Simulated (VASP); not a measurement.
A run of VASP 6.6.1 is set up as follows.

Contents of INCAR:

```
SYSTEM = PaS
PREC = Accurate ; ENCUT = 520
EDIFF = 1E-6 ; ISMEAR = 0
SIGMA = 0.05 ; LREAL = .FALSE.
LASPH = .TRUE. ; NELM = 150
ALGO = Normal ; ISIF = 2
LWAVE = .FALSE. ; LCHARG = .FALSE.
ISPIN = 2 ; MAGMOM = 1.59 0
LORBIT = 11 ; LMAXMIX = 6
LDAU = .TRUE. ; LDAUTYPE = 2
LDAUL = 3 -1 ; LDAUU = 3 0
LDAUJ = 0 0 ; LDAUPRINT = 1
GGA = PE ; NBANDS = 20
```

The input KPOINTS:

```
Automatic mesh
0
G
  6 6 6
  0 0 0
```

POSCAR

```
PaS
1.0
    3.5165837378      0.0000000000      0.0000000000
    0.0000000000      3.5165837378      0.0000000000
    0.0000000000      0.0000000000      3.5165837378
Pa S
1 1
Direct
    0.0000000000      0.0000000000      0.0000000000
    0.5000000000      0.5000000000      0.5000000000
```

Potentials or basis: VASP PAW PBE potentials, release 64 (Pa, S).

The run is started by

```sh
$ cat potpaw_PBE.64/Pa/POTCAR potpaw_PBE.64/S/POTCAR > POTCAR
$ mpirun -np 1 vasp_std > vasp.out
```

Question: Predict the pressure.

Answer: -6.2 GPa.

Question: What does it give for the net moment?

Answer: 1.01 μB per cell.

Eigenvalues of the final occupation matrices:
```tsv
site	spin	trace	eigenvalues
site 1 f	1	1.02	0.02 0.02 0.02 0.05 0.31 0.31 0.31
site 1 f	2	0.17	0.01 0.01 0.01 0.03 0.03 0.03 0.04
```

Caveat: the cell stands under tension; spin-orbit coupling is left out, which moves the levels of the heavy elements.

Cost: the PBE+U single point behind this (2 atoms in its input) took 18 s on one MPI rank of Intel Xeon 6975P-C (Granite Rapids). The host was shared with other jobs, which can slow a run.
